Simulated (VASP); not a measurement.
# Si2Mo (t_s.pa) in VASP: single point with PBE

Aim: the single point of Si2Mo (t_s.pa) with PBE.

Program: VASP 6.6.1. These are calculated values, not measurements. Logs are shortened: lines on timing, memory, paths and dates and some standing lists are left out, and cuts for length are marked.

### Step 1. The cell of the first run

The cell holds a slab with vacuum, 9 atoms: a = 3.217 Å, b = 3.217 Å, c = 29.708 Å, α = 90.00°, β = 90.00°, γ = 90.00°.

### Step 2. Single point, PBE

INCAR reads:

```
SYSTEM = Si2Mo
  PREC = Accurate
  ENCUT = 400
  EDIFF = 1E-6
  ISMEAR = 1
  SIGMA = 0.1
  LREAL = .FALSE.
  LASPH = .TRUE.
  NELM = 120
  ALGO = Normal
  ISIF = 2
  LWAVE = .FALSE.
  LCHARG = .FALSE.
  LDIPOL = .TRUE.
  IDIPOL = 3
  DIPOL = 0.5 0.5 0.375
  GGA = PE
  NBANDS = 43
  GGA_COMPAT = .FALSE.
  NELMDL = -8
```

KPOINTS reads:

```
Automatic mesh
0
G
  10 10 1
  0 0 0
```

POSCAR reads:

```
Si2Mo
1.0
    3.2165956294      0.0000000000      0.0000000000
    0.0000000000      3.2165956294      0.0000000000
    0.0000000000      0.0000000000     29.7078052470
Si Mo
6 3
Direct
    0.0000000000      0.0000000000      0.2019671245
    0.0000000000      1.0000000000      0.2864848078
    0.5000000000      0.5000000000      0.3305347806
    0.5000000000      0.5000000000      0.4189897315
    0.0000000000      0.0000000000      0.4632762672
    0.0000000000      0.0000000000      0.5487045415
    0.5000000000      0.5000000000      0.2432367247
    0.0000000000      0.0000000000      0.3749614414
    0.5000000000      0.5000000000      0.5064098692
```

Potentials or basis: VASP PAW PBE potentials, release 64 (Si, Mo_sv).

Run with:

```console
cat potpaw_PBE.64/Si/POTCAR potpaw_PBE.64/Mo_sv/POTCAR > POTCAR
mpirun -np 1 vasp_std > vasp.out
```

OUTCAR:

```text
SYSTEM = Si2Mo
   PREC = Accurate
   ENCUT = 400
   EDIFF = 1E-6
   ISMEAR = 1
   LREAL = .FALSE.
   LASPH = .TRUE.
   NELM = 120
   ISIF = 2
   GGA = PE
   NELMDL = -8

 ion  position               nearest neighbor table
   1  0.000  0.000  0.202-   2 2.51   7 2.58   7 2.58   7 2.58   7 2.58
   2  0.000  0.000  0.286-   1 2.51   7 2.61   7 2.61   7 2.61   7 2.61   3 2.62   3 2.62   3 2.62
                             3 2.62   8 2.63
   3  0.500  0.500  0.331-   7 2.59   2 2.62   2 2.62   2 2.62   2 2.62   4 2.63   8 2.63   8 2.63
                             8 2.63   8 2.63
   4  0.500  0.500  0.419-   9 2.60   8 2.62   8 2.62   8 2.62   8 2.62   5 2.63   5 2.63   5 2.63
                             5 2.63   3 2.63
   5  0.000  0.000  0.463-   6 2.54   9 2.61   9 2.61   9 2.61   9 2.61   8 2.62   4 2.63   4 2.63
                             4 2.63   4 2.63
   6  0.000  0.000  0.549-   5 2.54   9 2.60   9 2.60   9 2.60   9 2.60
   7  0.500  0.500  0.243-   1 2.58   1 2.58   1 2.58   1 2.58   3 2.59   2 2.61   2 2.61   2 2.61
                             2 2.61
   8  0.000  0.000  0.375-   5 2.62   4 2.62   4 2.62   4 2.62   4 2.62   2 2.63   3 2.63   3 2.63
                             3 2.63   3 2.63
   9  0.500  0.500  0.506-   4 2.60   6 2.60   6 2.60   6 2.60   6 2.60   5 2.61   5 2.61   5 2.61
                             5 2.61

  LATTYP: Found a simple tetragonal cell.
 ALAT       =     3.2165956294
 C/A-ratio  =     9.2357910878

  Lattice vectors:

 A1 = (   3.2165956294,   0.0000000000,   0.0000000000)
 A2 = (   0.0000000000,   3.2165956294,   0.0000000000)
 A3 = (   0.0000000000,   0.0000000000,  29.7078052470)

Analysis of symmetry for initial positions (statically):
=====================================================================
 Subroutine PRICEL returns:
 Original cell was already a primitive cell.

 Routine SETGRP: Setting up the symmetry group for a
 simple tetragonal supercell.

 Subroutine GETGRP returns: Found  8 space group operations
 (whereof  8 operations were pure point group operations)
 out of a pool of 16 trial point group operations.

The static configuration has the point symmetry C_4v.

Analysis of symmetry for dynamics (positions and initial velocities):
=====================================================================
 Subroutine PRICEL returns:
 Original cell was already a primitive cell.

 Routine SETGRP: Setting up the symmetry group for a
 simple tetragonal supercell.

 Subroutine GETGRP returns: Found  8 space group operations
 (whereof  8 operations were pure point group operations)
 out of a pool of 16 trial point group operations.

The dynamic configuration has the point symmetry C_4v.

 Subroutine INISYM returns: Found  8 space group operations
 (whereof  8 operations are pure point group operations),
 and found     1 'primitive' translations

----------------------------------------------------------------------------------------

                                     Primitive cell

  volume of cell :     307.3714

  direct lattice vectors                    reciprocal lattice vectors
     3.216595629  0.000000000  0.000000000     0.310887695  0.000000000  0.000000000
     0.000000000  3.216595629  0.000000000     0.000000000  0.310887695  0.000000000
     0.000000000  0.000000000 29.707805247     0.000000000  0.000000000  0.033661187

  length of vectors
     3.216595629  3.216595629 29.707805247     0.310887695  0.310887695  0.033661187

  position of ions in fractional coordinates (direct lattice)
     0.000000000  0.000000000  0.201967125
     0.000000000  0.000000000  0.286484808
     0.500000000  0.500000000  0.330534781
     0.500000000  0.500000000  0.418989731
     0.000000000  0.000000000  0.463276267
     0.000000000  0.000000000  0.548704542
     0.500000000  0.500000000  0.243236725
     0.000000000  0.000000000  0.374961441
     0.500000000  0.500000000  0.506409869

  ion indices of the primitive-cell ions
   primitive index   ion index
                 1           1
                 2           2
                 3           3
                 4           4
                 5           5
                 6           6
                 7           7
                 8           8
                 9           9

----------------------------------------------------------------------------------------

 KPOINTS: Automatic mesh

Automatic generation of k-mesh.
 Grid dimensions read from file:
 generate k-points for:   10   10    1

 Generating k-lattice:

  Cartesian coordinates                     Fractional coordinates (reciprocal lattice)
     0.031088769  0.000000000  0.000000000     0.100000000  0.000000000  0.000000000
     0.000000000  0.031088769  0.000000000     0.000000000  0.100000000  0.000000000
     0.000000000  0.000000000  0.033661187     0.000000000  0.000000000  1.000000000

  Length of vectors
     0.031088769  0.031088769  0.033661187

  Shift w.r.t. Gamma in fractional coordinates (k-lattice)
     0.000000000  0.000000000  0.000000000

 Subroutine IBZKPT returns following result:
 ===========================================

 Found     21 irreducible k-points:

 Following reciprocal coordinates:
            Coordinates               Weight
  0.000000  0.000000  0.000000      1.000000
  0.100000  0.000000  0.000000      4.000000
  0.200000  0.000000  0.000000      4.000000
  0.300000  0.000000  0.000000      4.000000
  0.400000  0.000000  0.000000      4.000000
  0.500000  0.000000  0.000000      2.000000
[... 13 lines left out ...]
  0.500000  0.400000  0.000000      4.000000
  0.500000  0.500000  0.000000      1.000000
   k-points           NKPTS =     21   k-points in BZ     NKDIM =     21   number of bands    NBANDS=     43
   number of dos      NEDOS =    301   number of ions     NIONS =      9
   total plane-waves  NPLWV = 112896
   dimension x,y,z NGX =    24 NGY =   24 NGZ =  196
   dimension x,y,z NGXF=    48 NGYF=   48 NGZF=  392
   ions per type =               6   3
   NGX,Y,Z   is equivalent  to a cutoff of  12.40, 12.40, 10.97 a.u.
   NGXF,Y,Z  is equivalent  to a cutoff of  24.81, 24.81, 21.94 a.u.
 SYSTEM =  Si2Mo
   PREC   = accura    normal or accurate (medium, high low for compatibility)
   ISTART =      0    job   : 0-new  1-cont  2-samecut
   ICHARG =      2    charge: 1-file 2-atom 10-const
   ISPIN  =      1    spin polarized calculation?
   LNONCOLLINEAR =      F non collinear calculations
   LSORBIT =      F    spin-orbit coupling
   LASPH  =      T    aspherical Exc in radial PAW
   ENCUT  =  400.0 eV  29.40 Ry    5.42 a.u.   5.25  5.25 48.45*2*pi/ulx,y,z
   NELM   =    120;   NELMIN=  2; NELMDL= -8     # of ELM steps
   EDIFF  = 0.1E-05   stopping-criterion for ELM
   LREAL  =      F    real-space projection
   EDIFFG = 0.1E-04   stopping-criterion for IOM
   NSW    =      0    number of steps for IOM
   IBRION =     -1    ionic relax: 0-MD 1-quasi-New 2-CG
   NFREE  =      0    steps in history (QN), initial steepest desc. (CG)
   ISIF   =      2    stress and relaxation
   ISYM   =      2    0-nonsym 1-usesym 2-fastsym
   POTIM  = 0.5000    time-step for ionic-motion
   TEBEG  =    0.0;   TEEND  =   0.0 temperature during run
   PSTRESS=    0.0 pullay stress
   NELECT =      66.0000    total number of electrons
   NUPDOWN=      -1.0000    fix difference up-down
   EMIN   =  10.00;   EMAX   =-10.00  energy-range for DOS
   EFERMI =   0.00;   METHOD = LEGACY
   ISMEAR =     1;   SIGMA  =   0.10  broadening in eV -4-tet -1-fermi 0-gaus
   EFERMI_NEDOS =   21; number of points for ismear=-14 and -15
   IALGO  =     38    algorithm
   IMIX   =      4    mixing-type and parameters
     AMIX     =   0.40;   BMIX     =  1.00
     AMIX_MAG =   1.60;   BMIX_MAG =  1.00
  volume/ion in A,a.u.               =      34.15       230.47
  Fermi-wavevector in a.u.,A,eV,Ry     =   0.980321  1.852538 13.075597  0.961029
  Thomas-Fermi vector in A             =   2.111242
   LORBIT       =      0    0 simple, 1 ext, 2 COOP (PROOUT), +10 PAW based schemes
   GGA     = PE    functional components
   LHFCALC =     F    Hartree Fock is set to
   AEXX    =    0.0000 exact exchange contribution
   IVDW    =     0    specifies the selected vdW correction
   LEPSILON=     F    determine dielectric tensor
   LRPA    =     F    only Hartree local field effects (RPA)
 non-spin polarized calculation
 Methfessel and Paxton  Order N= 1 SIGMA  =   0.10
  energy-cutoff  :      400.00
  volume of cell :      307.37
 maximum number of plane-waves:      5648
 NGX is ok and might be reduce to    24
   NGX = 11   NGY = 11   NGZ = 97

 dipolmoment           0.000000      0.000000     -0.003614 electrons x Angstroem

 number of electron      66.0000007 magnetization

 dipolmoment           0.000000      0.000000      0.001330 electrons x Angstroem

 Free energy of the ion-electron system (eV)
  ---------------------------------------------------
  ext. energy  EPLUGINS =         0.00000000
  ---------------------------------------------------
  free energy    TOTEN  =       -66.78344440 eV

  energy without entropy =      -66.78478937  energy(sigma->0) =      -66.78389272

 E-fermi :   2.0400     XC(G=0):  -5.6041

 val. band max:        2.0353177758   @ k =   0.1000   0.0000   0.0000
 cond. band min:       2.0455662813   @ k =   0.5000   0.0000   0.0000
 fundamental gap:      0.0102485055
 Fermi energy:         2.0399712040

 k-point     1 :       0.0000    0.0000    0.0000
  band No.  band energies     occupation
      1     -58.4779      2.00000
      2     -58.4754      2.00000
      3     -58.4641      2.00000
      4     -32.6223      2.00000
      5     -32.6026      2.00000
      6     -32.5913      2.00000
[... 35 lines left out ...]
     42       5.2608      0.00000
     43       5.8195      0.00000
[... 879 lines left out ...]
      3     -58.4303      2.00000
      4     -32.7830      2.00000
      5     -32.7830      2.00000
      6     -32.7637      2.00000
[... 35 lines left out ...]
     42       5.8265      0.00000
     43       6.3856      0.00000

------------------------ aborting loop because EDIFF is reached ----------------------------------------

 vacuum level on the upper side and lower side of the slab       (xc-potential included)        -0.142        -0.166

  FORCE on cell =-STRESS in cart. coord.  units (eV):
  Direction    XX          YY          ZZ          XY          YZ          ZX
  --------------------------------------------------------------------------------------
  -------------------------------------------------------------------------------------
  Total       -0.4366120     -0.4366120     -0.6691870      0.0000000      0.0000000      0.0000000
  in kB       -2.2758453     -2.2758453     -3.4881452      0.0000000      0.0000000      0.0000000
  external PRESSURE =      -2.6799453 kB  Pullay stress =       0.0000000 kB

 VOLUME and BASIS-vectors are now :
 -----------------------------------------------------------------------------
  energy-cutoff  :      400.00
  volume of cell :      307.37
      direct lattice vectors                 reciprocal lattice vectors
     3.216595629  0.000000000  0.000000000     0.310887695  0.000000000  0.000000000
     0.000000000  3.216595629  0.000000000     0.000000000  0.310887695  0.000000000
     0.000000000  0.000000000 29.707805247     0.000000000  0.000000000  0.033661187

 POSITION                                       TOTAL-FORCE (eV/Angst)
 -----------------------------------------------------------------------------------
      0.00000      0.00000      6.00000         0.000000      0.000000      0.025453
      0.00000      0.00000      8.51083        -0.000000      0.000000      0.039417
      1.60830      1.60830      9.81946         0.000000     -0.000000      0.020523
      1.60830      1.60830     12.44727         0.000000      0.000000      0.079472
      0.00000      0.00000     13.76292         0.000000      0.000000      0.069698
      0.00000      0.00000     16.30081         0.000000      0.000000     -0.240568
      1.60830      1.60830      7.22603         0.000000      0.000000     -0.054225
      0.00000      0.00000     11.13928        -0.000000      0.000000     -0.110551
      1.60830      1.60830     15.04433         0.000000     -0.000000      0.170781
 -----------------------------------------------------------------------------------
    total drift:                                0.000000     -0.000000     -0.000227

  FREE ENERGIE OF THE ION-ELECTRON SYSTEM (eV)
  ---------------------------------------------------
  free  energy   TOTEN  =       -66.7834443974 eV

  energy  without entropy=      -66.7847893682  energy(sigma->0) =      -66.78389272

 vacuum level on the upper side and lower side of the slab         6.456         6.431
```

It took 7.9 min on 1 thread of AMD EPYC 7R13 (Zen 3), shared host; peak memory 0.38 GiB.

Results:

| Property | Result |
| --- | --- |
| Free energy | -66.7834 eV |
| Largest force | 0.241 eV/Å |
| Band gap on the k mesh | zero (band 33 reaches 2.72 eV, above the bottom of band 34 at 1.92 eV) |

Forces in eV/Å, atoms in the order of the input:
```
Si   0.000  0.000  0.025
Si   0.000  0.000  0.039
Si   0.000  0.000  0.021
Si   0.000  0.000  0.079
Si   0.000  0.000  0.070
Si   0.000  0.000 -0.241
Mo   0.000  0.000 -0.054
Mo   0.000  0.000 -0.111
Mo   0.000  0.000  0.171
```
